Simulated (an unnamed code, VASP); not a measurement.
**Two plane-wave programs on SiO2**

File INCAR:

```
PREC = Accurate
ENCUT = 520
EDIFF = 1E-6
ISMEAR = 0
SIGMA = 0.01
LREAL = F
LASPH = T
NELM = 100
ALGO = Normal
ISIF = 2
LWAVE = F
LCHARG = F
NBANDS = 44
```

The input KPOINTS:

```
regular mesh
0
Gamma
  6 6 6
```

File POSCAR:

```
SiO2
1.0
   -4.4720405200      4.4720405200      2.6117703500
    4.4720405200     -4.4720405200      2.6117703500
    4.4720405200      4.4720405200     -2.6117703500
Si O
4 8
Direct
    0.8231114200      0.8231114200      0.6462228400
    0.1768885800      0.8231114200      0.0000000000
    0.8231114200      0.1768885800      0.0000000000
    0.1768885800      0.1768885800      0.3537771600
    0.0000000000      0.7914513400      0.7914513400
    0.2085486600      0.0000000000      0.2085486600
    0.7914513400      0.0000000000      0.7914513400
    0.0000000000      0.2085486600      0.2085486600
    0.0000000000      0.0000000000      0.5000000000
    0.5000000000      0.0000000000      0.0000000000
    0.0000000000      0.5000000000      0.0000000000
    0.5000000000      0.5000000000      0.5000000000
```

File input:

```
crystal:
  lattice:
    - [-4.47204052, 4.47204052, 2.61177035]
    - [4.47204052, -4.47204052, 2.61177035]
    - [4.47204052, 4.47204052, -2.61177035]
  atoms:
    - { symbol: Si, position: [0.82311142, 0.82311142, 0.64622284] }
    - { symbol: Si, position: [0.17688858, 0.82311142, 0.0] }
    - { symbol: Si, position: [0.82311142, 0.17688858, 0.0] }
    - { symbol: Si, position: [0.17688858, 0.17688858, 0.35377716] }
    - { symbol: O, position: [0.0, 0.79145134, 0.79145134] }
    - { symbol: O, position: [0.20854866, 0.0, 0.20854866] }
    - { symbol: O, position: [0.79145134, 0.0, 0.79145134] }
    - { symbol: O, position: [0.0, 0.20854866, 0.20854866] }
    - { symbol: O, position: [0.0, 0.0, 0.5] }
    - { symbol: O, position: [0.5, 0.0, 0.0] }
    - { symbol: O, position: [0.0, 0.5, 0.0] }
    - { symbol: O, position: [0.5, 0.5, 0.5] }
kpoints:
  mp_grid: { grid: [6, 6, 6] }
  band_path:
    path:
      - [0.0, 0.0, 0.0]
      - [0.0, 0.0, 0.5]
      - [-0.5, 0.5, 0.5]
      - [0.3352704438, 0.3352704438, -0.3352704438]
      - [-0.3352704438, 0.6647295562, 0.3352704438]
      - [0.25, 0.25, 0.25]
      - [0.0, 0.5, 0.0]
    npoints: 1
hamiltonian:
  xc: lda
scf:
  occupations: { method: fixed }
  n_extra_bands: 7
output:
  forces: true
  stress: true
  eigenvalues: true
  write_density: true
  write_potential: true
  elf: true
  volumetric_format: npy
```

Alike in both runs: functional LDA; k mesh 6 × 6 × 6; no spin polarisation.

|  | VASP | unnamed code |
| --- | --- | --- |
| version | VASP 6.6.1 | unnamed code |
| potentials or method | VASP PAW LDA potentials, release 64 (Si, O) | unnamed-code PAW |
| plane-wave cutoff (eV) | 520 | 420 |
| occupations | gaussian, width 0.01 eV | fixed |
| valence electrons in the cell | 64 | 64 |
| task | single point | band structure |

```csv
,VASP,unnamed code,unnamed code less VASP
gap on the k mesh at the Fermi level (eV),5.32,5.33,+0.006
least direct gap on the mesh (eV),5.33,5.33,+0.005
pressure (GPa),-0.9,-1.3,-0.42
"traceless stress, the component that is largest in VASP (GPa)",0.14,0.15,+0.012
rms of the force components (eV/Å),0.011,0.019,+0.0080
```

LDA's correlation is that of Perdew and Zunger in VASP and of Perdew and Wang (1992) in the unnamed code. Atom by atom the forces differ by 0.010 eV/Å (rms over components).

Time and hardware:

- unnamed code: 6.2 s of wall time on 1 NVIDIA H100 GPU, with 2 threads of an AMD EPYC 7R13 (Zen 3).

Each run was timed once on a host shared with other jobs, which can slow it. A time includes anything else that the run computed. The unnamed code was a development build. These times show the scale of the cost.
